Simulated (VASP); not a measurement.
# MgSe (F-43m) in VASP: further runs

Aim: see how the results for MgSe move with the level of theory and the settings. Levels: PBE, r2SCAN. Tasks: single point.

All numbers are computed with VASP 6.6.1; they aren't measurements. Logs are shortened: lines on timing, memory, paths and dates and some standing lists are left out, and cuts for length are marked.

### 1 The cell of the first run

The structure is cubic, space group F-43m (No. 216). Conventional cell: a = 5.947 Å, b = 5.947 Å, c = 5.947 Å, α = 90.00°, β = 90.00°, γ = 90.00°. Within 3.4 Å of Mg (site symmetry -43m) lie 4 Se at 2.58 Å. Se (site symmetry -43m) has 4 Mg at 2.58 Å within 3.4 Å.

### 2 Single point, PBE

INCAR

```
SYSTEM = MgSe
PREC = Accurate
ENCUT = 600
EDIFF = 1E-6
ISMEAR = 0
SIGMA = 0.01
LREAL = .False.
LASPH = .True.
NELM = 120
ALGO = Normal
ISIF = 2
LWAVE = .False.
LCHARG = .True.
GGA = PE
LELF = .True.
LVHAR = .True.
NBANDS = 11
GGA_COMPAT = .False.
```

KPOINTS

```
Automatic mesh
0
Gamma
  6 6 6
  0 0 0
```

POSCAR

```
MgSe
1.0
    0.0000000000      2.9735414855      2.9735414855
    2.9735414855      0.0000000000      2.9735414855
    2.9735414855      2.9735414855      0.0000000000
Mg Se
1 1
Direct
    0.0000000000      0.0000000000      0.0000000000
    0.2500000000      0.2500000000      0.2500000000
```

Potentials or basis: VASP PAW PBE potentials, release 64 (Mg, Se).

Launch:

```sh
cat potpaw_PBE.64/Mg/POTCAR potpaw_PBE.64/Se/POTCAR > POTCAR
mpirun -np 1 vasp_std > vasp.out
```

OUTCAR:

```text
SYSTEM = MgSe
   PREC = Accurate
   ENCUT = 600
   EDIFF = 1E-6
   ISMEAR = 0
   LREAL = .False.
   LASPH = .True.
   NELM = 120
   ISIF = 2
   GGA = PE

 ion  position               nearest neighbor table
   1  0.000  0.000  0.000-   2 2.58   2 2.58   2 2.58   2 2.58
   2  0.250  0.250  0.250-   1 2.58   1 2.58   1 2.58   1 2.58

  LATTYP: Found a face centered cubic cell.
 ALAT       =     5.9470829710

  Lattice vectors:

 A1 = (   0.0000000000,   2.9735414855,   2.9735414855)
 A2 = (   2.9735414855,   0.0000000000,   2.9735414855)
 A3 = (   2.9735414855,   2.9735414855,   0.0000000000)

Analysis of symmetry for initial positions (statically):
=====================================================================
 Subroutine PRICEL returns:
 Original cell was already a primitive cell.

 Routine SETGRP: Setting up the symmetry group for a
 face centered cubic supercell.

 Subroutine GETGRP returns: Found 24 space group operations
 (whereof 24 operations were pure point group operations)
 out of a pool of 48 trial point group operations.

The static configuration has the point symmetry T_d .

Analysis of symmetry for dynamics (positions and initial velocities):
=====================================================================
 Subroutine PRICEL returns:
 Original cell was already a primitive cell.

 Routine SETGRP: Setting up the symmetry group for a
 face centered cubic supercell.

 Subroutine GETGRP returns: Found 24 space group operations
 (whereof 24 operations were pure point group operations)
 out of a pool of 48 trial point group operations.

The dynamic configuration has the point symmetry T_d .

 Subroutine INISYM returns: Found 24 space group operations
 (whereof 24 operations are pure point group operations),
 and found     1 'primitive' translations

----------------------------------------------------------------------------------------

                                     Primitive cell

  volume of cell :      52.5838

  direct lattice vectors                    reciprocal lattice vectors
     0.000000000  2.973541486  2.973541486    -0.168149663  0.168149663  0.168149663
     2.973541486  0.000000000  2.973541486     0.168149663 -0.168149663  0.168149663
     2.973541486  2.973541486  0.000000000     0.168149663  0.168149663 -0.168149663

  length of vectors
     4.205222697  4.205222697  4.205222697     0.291243760  0.291243760  0.291243760

[... 78 lines left out ...]
   ISYM   =      2    0-nonsym 1-usesym 2-fastsym
   POTIM  = 0.5000    time-step for ionic-motion
   TEBEG  =    0.0;   TEEND  =   0.0 temperature during run
   PSTRESS=    0.0 pullay stress
   NELECT =       8.0000    total number of electrons
   NUPDOWN=      -1.0000    fix difference up-down
   EMIN   =  10.00;   EMAX   =-10.00  energy-range for DOS
   EFERMI =   0.00;   METHOD = LEGACY
   ISMEAR =     0;   SIGMA  =   0.01  broadening in eV -4-tet -1-fermi 0-gaus
   EFERMI_NEDOS =   21; number of points for ismear=-14 and -15
   IALGO  =     38    algorithm
   IMIX   =      4    mixing-type and parameters
     AMIX     =   0.40;   BMIX     =  1.00
     AMIX_MAG =   1.60;   BMIX_MAG =  1.00
  volume/ion in A,a.u.               =      26.29       177.43
  Fermi-wavevector in a.u.,A,eV,Ry     =   0.873952  1.651529 10.392018  0.763792
  Thomas-Fermi vector in A             =   1.993415
   LORBIT       =      0    0 simple, 1 ext, 2 COOP (PROOUT), +10 PAW based schemes
   GGA     = PE    functional components
   LHFCALC =     F    Hartree Fock is set to
   AEXX    =    0.0000 exact exchange contribution
   IVDW    =     0    specifies the selected vdW correction
   LEPSILON=     F    determine dielectric tensor
   LRPA    =     F    only Hartree local field effects (RPA)
 non-spin polarized calculation
 Gauss-broadening in eV      SIGMA  =   0.01
  energy-cutoff  :      600.00
  volume of cell :       52.58
 maximum number of plane-waves:      1807
 NGX is ok and might be reduce to    36
   NGX = 17   NGY = 17   NGZ = 17

 number of electron       8.0000000 magnetization

 Free energy of the ion-electron system (eV)
  ---------------------------------------------------
  ext. energy  EPLUGINS =         0.00000000
  ---------------------------------------------------
  free energy    TOTEN  =        -7.51494498 eV

  energy without entropy =       -7.51494498  energy(sigma->0) =       -7.51494498

 E-fermi :   0.7138     XC(G=0):  -8.1816

 val. band max:        0.6694168532   @ k =   0.0000   0.0000   0.0000
 cond. band min:       3.3084941120   @ k =   0.0000   0.0000   0.0000
 fundamental gap:      2.6390772588
 Fermi energy:         0.7137885414

 k-point     1 :       0.0000    0.0000    0.0000
  band No.  band energies     occupation
      1     -10.9314      2.00000
      2       0.6694      2.00000
      3       0.6694      2.00000
      4       0.6694      2.00000
      5       3.3085      0.00000
      6       7.7825      0.00000
      7       7.7825      0.00000
      8       7.7825      0.00000
      9      10.9554      0.00000
     10      10.9554      0.00000
     11      12.3345      0.00000
[... 197 lines left out ...]
 k-point    16 :      -0.3333    0.5000    0.1667
  band No.  band energies     occupation
      1     -10.1887      2.00000
      2      -1.9815      2.00000
      3      -0.9580      2.00000
      4      -0.6587      2.00000
      5       5.2426      0.00000
      6       6.7930      0.00000
      7       9.1289      0.00000
      8       9.5301      0.00000
      9      12.1074      0.00000
     10      13.6102      0.00000
     11      14.1537      0.00000

------------------------ aborting loop because EDIFF is reached ----------------------------------------

  FORCE on cell =-STRESS in cart. coord.  units (eV):
  Direction    XX          YY          ZZ          XY          YZ          ZX
  --------------------------------------------------------------------------------------
  -------------------------------------------------------------------------------------
  Total        0.3615415      0.3615415      0.3615415     -0.0000000      0.0000000     -0.0000000
  in kB       11.0158188     11.0158188     11.0158188     -0.0000000      0.0000000     -0.0000000
  external PRESSURE =      11.0158188 kB  Pullay stress =       0.0000000 kB

 VOLUME and BASIS-vectors are now :
 -----------------------------------------------------------------------------
  energy-cutoff  :      600.00
  volume of cell :       52.58
      direct lattice vectors                 reciprocal lattice vectors
     0.000000000  2.973541486  2.973541486    -0.168149663  0.168149663  0.168149663
     2.973541486  0.000000000  2.973541486     0.168149663 -0.168149663  0.168149663
     2.973541486  2.973541486  0.000000000     0.168149663  0.168149663 -0.168149663

 POSITION                                       TOTAL-FORCE (eV/Angst)
 -----------------------------------------------------------------------------------
      0.00000      0.00000      0.00000         0.000000      0.000000      0.000000
      1.48677      1.48677      1.48677        -0.000000     -0.000000     -0.000000
 -----------------------------------------------------------------------------------
    total drift:                                0.000000      0.000000      0.000000

  FREE ENERGIE OF THE ION-ELECTRON SYSTEM (eV)
  ---------------------------------------------------
  free  energy   TOTEN  =        -7.5149449754 eV

  energy  without entropy=       -7.5149449754  energy(sigma->0) =       -7.51494498
```

stdout:

```text
POSCAR found type information on POSCAR MgSe
 POSCAR found :  2 types and       2 ions
 scaLAPACK will be used
 LDA part: xc-table for (Slater+PW92), standard interpolation
 POSCAR, INCAR and KPOINTS ok, starting setup
 FFT: planning ... GRIDC
 FFT: planning ... GRID_SOFT
 FFT: planning ... GRID
 WAVECAR not read
 entering main loop
```

It took 7.7 s on 1 thread of Intel Xeon 6975P-C (Granite Rapids), shared host; peak memory 0.2 GiB.

Results:

```yaml
Free_energy: -7.5149 eV
Pressure: 1.1 GPa
Band_gap_on_the_k_mesh: 2.64 eV, direct
```

A hybrid or GW would open this gap; PBE tends to underestimate it.

### 3 Single point, r2SCAN

POSCAR is that of step 2.

INCAR.step1

```
ALGO = Normal
EDIFF = 1E-5
ENCUT = 660
GGA = PE
GGA_COMPAT = F
ISMEAR = 0
LASPH = T
LCHARG = F
LREAL = F
LWAVE = T
NBANDS = 11
NELM = 120
PREC = Accurate
SIGMA = 0.01
```

INCAR.step2

```
ALGO = Normal
EDIFF = 1E-6
ENCUT = 660
GGA_COMPAT = F
ISIF = 2
ISMEAR = 0
ISTART = 1
LASPH = T
LCHARG = F
LMIXTAU = T
LREAL = F
LWAVE = F
METAGGA = R2SCAN
NBANDS = 11
NELM = 120
PREC = Accurate
SIGMA = 0.01
```

KPOINTS

```
k-points
0
Gamma
  4 4 4
```

Potentials or basis: VASP PAW PBE potentials, release 64 (Mg, Se).

Launch:

```sh
cat potpaw_PBE.64/Mg/POTCAR potpaw_PBE.64/Se/POTCAR > POTCAR
cp INCAR.step1 INCAR
mpirun -np 1 vasp_std > vasp.out
cp INCAR.step2 INCAR
mpirun -np 1 vasp_std > vasp.out
```

Wall time 19 s (1 thread of Intel Xeon 6975P-C (Granite Rapids), shared host); peak memory 0.21 GiB.

Results (log left out):

```yaml
Free_energy: -21.3825 eV
Pressure: -0.1 GPa
Band_gap_on_the_k_mesh: 3.31 eV, direct
```

Levels at points of the mesh, in eV from the valence-band top:
```csv
k point,band 1,band 2,band 3,band 4,band 5,band 6,band 7,band 8
"(0.00, 0.00, 0.00)",-12.00,0.00,0.00,0.00,3.31,7.76,7.76,7.76
"(0.50, 0.00, 0.00)",-11.42,-3.21,-0.37,-0.37,4.90,7.51,7.51,8.79
"(0.50, 0.50, 0.00)",-11.23,-2.93,-1.12,-1.12,3.88,5.50,11.64,12.21
```

Caveat: the k points lie up to 0.46 Å⁻¹ apart; the PAW data sets were made with another functional, which shifts forces and pressure a little.

### 4 Single point, PBE

INCAR

```
  ALGO = Normal
  EDIFF = 1E-6
  ENCUT = 600
  GGA = PE
  GGA_COMPAT = False
  ISIF = 2
  ISMEAR = 0
  LASPH = True
  LCHARG = False
  LREAL = False
  LWAVE = False
  NBANDS = 11
  NELM = 120
  PREC = Accurate
  SIGMA = 0.01
```

KPOINTS

```
k-points
0
Gamma
  8 8 8
```

POSCAR is that of step 3.

Launch:

```sh
cat potpaw_PBE.64/Mg/POTCAR potpaw_PBE.64/Se/POTCAR > POTCAR
mpirun -np 1 vasp_std > vasp.out
```

Run time: 8.9 s. Hardware: 1 thread of Intel Xeon 6975P-C (Granite Rapids), shared host; peak memory 0.21 GiB.

It converged, with:

| Quantity | Value |
| --- | --- |
| Free energy | -7.5159 eV |
| Pressure | 1.1 GPa |
| Band gap on the k mesh | 2.64 eV, direct |

Levels at points of the mesh, in eV from the valence-band top:
```tsv
k point	band 1	band 2	band 3	band 4	band 5	band 6	band 7	band 8	band 9
(0.00, 0.00, 0.00)	-11.60	0.00	0.00	0.00	2.64	7.11	7.11	7.11	10.29
(0.50, 0.00, 0.00)	-11.04	-3.20	-0.37	-0.37	4.22	6.93	6.93	8.18	11.57
(0.50, 0.50, 0.00)	-10.86	-2.93	-1.11	-1.11	3.44	4.89	10.71	11.27	11.27
```

As with any semilocal functional, this PBE gap is likely too small.

### 5 The runs side by side

```csv
level,k mesh,cutoff (eV),gap on the mesh (eV),pressure (GPa)
PBE,6 × 6 × 6,600,2.64,1.1
r2SCAN,4 × 4 × 4,660,3.31,-0.1
PBE,8 × 8 × 8,600,2.64,1.1
```

Alike in all rows: task single point; potentials or basis VASP PAW PBE potentials, release 64 (Mg, Se); no spin polarisation; cell as given; smearing gaussian 0.01 eV.

Caveats: some runs use coarse meshes; the PAW data sets were made with another functional, which shifts forces and pressure a little (some runs).

Total energies depend on the potentials used, so only differences within one code and one set of settings carry meaning.
